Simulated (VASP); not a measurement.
Set up this calculation in VASP 6.6.1, as the native input.

```
Task                   : single point
Functional             : PBE
Potentials or basis    : VASP PAW PBE potentials, release 64 (Cm, C)
Cutoff                 : 520 eV
k mesh                 : 4 × 4 × 4
Occupations            : gaussian, width 0.05 eV
Spin                   : collinear spin
Starting moments       : [6.0, 6.0, 0.0, 0.0] μB
Dipole correction      : no
Further INCAR settings : ALGO = Normal; EDIFF = 1e-06; NBANDS = 34
```

The structure of CmC lies in POSCAR:

```
CmC
1.0
    4.4171545180      0.0000000000      0.0000000000
    0.0000000000      4.4171545180      0.0000000000
    0.0000000000      0.0000000000      5.5659823711
Cm C
2 2
Direct
    0.5000000000      0.0000000000      0.2368000000
    0.0000000000      0.5000000000      0.7632000000
    0.0000000000      0.0000000000      0.0000000000
    0.5000000000      0.5000000000      0.0000000000
```

One way to write it, as run:

INCAR

```
SYSTEM = CmC
PREC     = Accurate       ! precision mode
ENCUT    = 520            ! plane-wave cutoff, eV
EDIFF    = 1E-6           ! SCF threshold, eV
ISMEAR   = 0              ! smearing method
SIGMA    = 0.05           ! smearing width, eV
LREAL    = .FALSE.        ! projectors in reciprocal space
LASPH    = .TRUE.         ! aspherical terms in the spheres
NELM     = 150            ! most SCF steps
ALGO     = Normal         ! electronic algorithm
ISIF     = 2              ! what is computed and relaxed
LWAVE    = .FALSE.        ! write WAVECAR
LCHARG   = .FALSE.        ! write CHGCAR
ISPIN    = 2              ! spin polarisation
MAGMOM   = 6 6 0 0        ! initial moments
LORBIT   = 11             ! projections on sites
LMAXMIX  = 6              ! l up to which the mixer works
GGA      = PE             ! functional
NBANDS   = 34             ! bands
```

KPOINTS

```
regular mesh
0
G
  4 4 4
  0 0 0
```

Potentials or basis: VASP PAW PBE potentials, release 64 (Cm, C).

Command:

```sh
$ cat potpaw_PBE.64/Cm/POTCAR potpaw_PBE.64/C/POTCAR > POTCAR
$ mpirun -np 1 vasp_std > vasp.out
```

Results of the run:

The pressure is -14.1 GPa. The largest force is 2.892 eV/Å and the net moment is 12.97 μB per cell. The site moments are Cm +6.57; C -0.28 μB. The valence electrons inside the program's atomic spheres are Cm 16.09; C 2.17.

Caveat: the magnetic or orbital state may not be the lowest; the cell stands under tension; forces of over 1 eV/Å act on the atoms, so gaps and moduli don't describe the material at rest.

Run time: 2.2 min on 1 thread of Intel(R) Xeon(R) 6975P-C (Granite Rapids) (shared host), peak memory 0.34 GiB.
